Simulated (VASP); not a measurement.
# SnO: single point with PBE+D3(BJ)

Crystal: SnO.

```xyz
4
Lattice="3.8371 0.0000 0.0000 0.0000 3.8371 0.0000 0.0000 0.0000 4.7621" Properties=species:S:1:pos:R:3 pbc="T T T"
Sn    0.1083    2.0268    1.2666
Sn    2.0268    0.1083    3.7120
O     0.0000    0.0000    0.0000
O     1.9185    1.9185    0.0000
```

This cell differs from its parent crystal: all Sn atoms moved +0.188 Å, as atom 1 along Cartesian [1 1 1].

```yaml
Program: VASP 6.6.1
Task: single point
Functional: PBE
Dispersion: D3(BJ)
Potentials_or_basis: VASP PAW PBE potentials, release 64 (Sn_d, O)
Cutoff: 520 eV
k_mesh: 12 × 12 × 10
Occupations: gaussian, width 0.15 eV
Spin: no spin polarisation
Dipole_correction: no
Further_INCAR_settings: ALGO = Normal; EDIFF = 1e-07; NBANDS = 28
```

| Item | Value |
| --- | --- |
| Pressure | 1.6 GPa |
| Largest force | 1.409 eV/Å |
| Dispersion energy per atom | -0.235 eV |

Forces in eV/Å, atoms in the order of the input:
```
Sn  -0.223 -0.223 -0.429
Sn  -0.603 -0.603 -1.122
O    0.639  0.186  0.775
O    0.186  0.639  0.775
```

Stress tensor (GPa, compression positive):
```
 1.88 -0.18  0.66
-0.18  1.88  0.66
 0.66  0.66  0.93
```

Levels at points of the mesh, in eV from the Fermi level:
```tsv
k point	band 17	band 18	band 19	band 20	band 21	band 22	band 23	band 24
(0.00, 0.00, 0.00)	-3.61	-3.11	-3.03	-0.13	2.10	3.92	4.33	5.03
(0.50, 0.00, 0.00)	-4.71	-4.46	-2.90	-2.64	3.06	3.23	5.34	5.70
(0.50, 0.50, 0.00)	-2.61	-2.39	-2.25	-1.67	-0.08	-0.08	4.04	4.68
(0.00, 0.00, 0.50)	-3.17	-3.05	-3.03	-2.15	1.61	2.64	2.81	3.53
(0.50, 0.00, 0.50)	-4.90	-4.51	-2.02	-1.51	2.41	2.72	4.78	5.48
(0.50, 0.50, 0.50)	-3.14	-2.61	-2.51	-2.39	2.11	2.19	4.21	4.26
```

Wall time 9.3 min on 1 thread of Intel(R) Xeon(R) Platinum 8488C (Sapphire Rapids) (shared host), peak memory 0.66 GiB.

Caveat: the cell differs from its parent crystal (all Sn atoms moved +0.188 Å, as atom 1 along Cartesian [1 1 1]); spin-orbit coupling is left out, which moves the levels of the heavy elements; pairwise dispersion overbinds metals, which lowers pressure and volume; forces of over 1 eV/Å act on the atoms, so gaps and moduli don't describe the material at rest.
